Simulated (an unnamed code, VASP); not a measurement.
**Two plane-wave programs on BiO**

File INCAR:

```
SYSTEM = BiO
PREC = Accurate
ENCUT = 600
EDIFF = 1E-6
ISMEAR = 1
SIGMA = 0.42
LREAL = .FALSE.
LASPH = .TRUE.
NELM = 120
ALGO = Normal
ISIF = 2
LWAVE = .FALSE.
LCHARG = .TRUE.
GGA = PE
LELF = .TRUE.
LVHAR = .TRUE.
NBANDS = 18
GGA_COMPAT = .FALSE.
```

The input KPOINTS:

```
Automatic mesh
0
G
  6 6 6
  0 0 0
```

The input POSCAR:

```
BiO
1.0
    1.9998985427      1.1546419620      3.1223286876
   -1.9998985427      1.1546419620      3.1223286876
    0.0000000000     -2.3092839240      3.1223286876
Bi O
1 1
Direct
    0.0072720000      0.0072720000      0.0072720000
    0.2677280000      0.2677280000      0.2677280000
```

Input for the unnamed code:

```yaml
crystal:
  lattice:
    - [1.9998985427, 1.154641962, 3.1223286876]
    - [-1.9998985427, 1.154641962, 3.1223286876]
    - [0.0, -2.309283924, 3.1223286876]
  atoms:
    - { symbol: Bi, position: [0.007272, 0.007272, 0.007272] }
    - { symbol: O, position: [0.267728, 0.267728, 0.267728] }
basis:
  ecutwfc: 420
kpoints:
  mp_grid: { grid: [6, 6, 6] }
hamiltonian:
  xc: pbe
scf:
  occupations: { method: methfessel_paxton, width: 0.42 }
output:
  forces: true
  stress: true
  eigenvalues: true
```

Alike in both runs: task single point; functional PBE; k mesh 6 × 6 × 6; occupations methfessel-paxton of order 1, width 0.42 eV; no spin polarisation.

|  | VASP | unnamed code |
| --- | --- | --- |
| version | VASP 6.6.1 | unnamed code |
| potentials or method | VASP PAW PBE potentials, release 64 (Bi_d, O), cutoff 600 eV | scalar-relativistic, plane waves, PAW |
| valence electrons in the cell | 21 | 21 |

```csv
,VASP,unnamed code,unnamed code less VASP
gap on the k mesh at the Fermi level (eV),none,none,-
pressure (GPa),0.4,0.5,+0.04
"traceless stress, the component that is largest in VASP (GPa)",-0.21,-0.19,+0.013
rms of the force components (eV/Å),0.013,0.013,-0.0005
```

Atom by atom the forces differ by 0.001 eV/Å (rms over components). A gap of «none» marks a metal or a gap that the smearing closes. The functional is the same, so the differences come from potentials, cutoffs and numerics.

Neither program's run includes spin-orbit coupling.

Cost of the runs:

|  | unnamed code | VASP |
| --- | --- | --- |
| wall time | 5.3 s | not given |
| run on | 1 thread | 1 core |
| processor | not recorded | Intel Xeon Platinum 8375C (Ice Lake) |
| launch command | `dft run input.yaml --threads 1 --pin off --max-ram 1331MiB --backend cpu --events-out ev --progress --plain --runs-dir out` | `mpirun -np 1 vasp_std > vasp.out` |

Each time is that of a single run on a host shared with other jobs, which can slow it. A time includes anything else that the run computed. The unnamed code was a development build.
